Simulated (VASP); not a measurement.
## B8N7 (a cell with a defect): single point with PBE

System: B8N7 (a cell with a defect).

```
CELL_PARAMETERS angstrom
-1.27705 -2.21191 -4.22404
-1.27705 -2.21191 4.22404
-2.55409 4.42382 0.00000
ATOMIC_POSITIONS crystal
B 0.66675 0.66658 0.83333
B 0.66675 0.66658 0.33333
B 0.16675 0.16658 0.83333
B 0.16675 0.16658 0.33333
B 0.08342 0.58325 0.16667
B 0.08342 0.58325 0.66667
B 0.58342 0.08325 0.16667
B 0.58342 0.08325 0.66667
N 0.81452 0.43969 0.68855
N 0.35408 0.97925 0.83333
N 0.35408 0.97925 0.33333
N 0.27075 0.39592 0.16667
N 0.27075 0.39592 0.66667
N 0.77075 0.89592 0.16667
N 0.77075 0.89592 0.66667
```

This cell differs from its parent crystal: atoms taken out, atom 9 moved 0.750 of the way to it and +0.175 Å across, host rigid.

* Program: VASP 6.6.1
* Task: single point
* Functional: PBE
* Potentials or basis: VASP PAW PBE potentials, release 64 (B, N)
* Cutoff: 520 eV
* k mesh: 6 × 6 × 6
* Occupations: gaussian, width 0.05 eV
* Spin: no spin polarisation

```
Largest force : 13.335 eV/Å
```

Forces on the atoms (eV/Å):
```
B    1.617 -1.564  0.997
B   -0.670  0.030  4.459
B    0.539  0.092  0.278
B   -0.248  0.239  0.015
B   -2.569 -2.294 -2.633
B   -6.099 -8.127 -6.825
B    3.671  1.647 -1.478
B    1.800 -0.450 -1.028
N    0.002 11.967  5.885
N   -1.472 -1.480  0.686
N    3.355  0.738  0.871
N    0.411  0.369  0.700
N    0.057 -0.617  0.089
N   -0.410  0.026 -1.401
N    0.017 -0.575 -0.614
```

Levels at points of the mesh, in eV from the Fermi level:
```tsv
k point	band 25	band 26	band 27	band 28	band 29	band 30	band 31	band 32
(0.00, 0.00, 0.00)	-1.20	-0.71	0.20	0.41	0.53	4.59	5.08	6.27
(0.50, 0.00, 0.00)	-1.41	-1.04	-0.66	-0.39	-0.05	2.91	4.52	5.70
(0.00, 0.50, 0.50)	-1.43	-1.20	-0.91	-0.41	0.45	2.67	4.63	5.02
(0.00, 0.50, 0.00)	-1.38	-1.04	-0.93	-0.38	-0.14	2.86	4.67	5.61
(0.50, 0.00, 0.50)	-1.44	-1.31	-0.57	-0.43	0.38	2.55	4.80	5.11
(0.50, 0.50, 0.00)	-1.20	-0.71	0.06	0.10	0.34	3.29	4.74	5.88
(0.00, 0.00, 0.50)	-1.33	-1.23	-0.57	0.37	0.49	2.94	5.32	5.49
(0.50, 0.50, 0.50)	-2.11	-1.83	-1.57	-1.10	0.81	2.70	3.62	4.76
```

Wall time 35 min on 1 thread of Intel Xeon 8259CL (shared host), peak memory 0.39 GiB.

Caveat: the cell carries a net charge on a neutralising background, which shifts energy and pressure; the cell differs from its parent crystal (atoms taken out, atom 9 moved 0.750 of the way to it and +0.175 Å across, host rigid); the cell is charged against a uniform background, so pressure and absolute levels hang on convention.
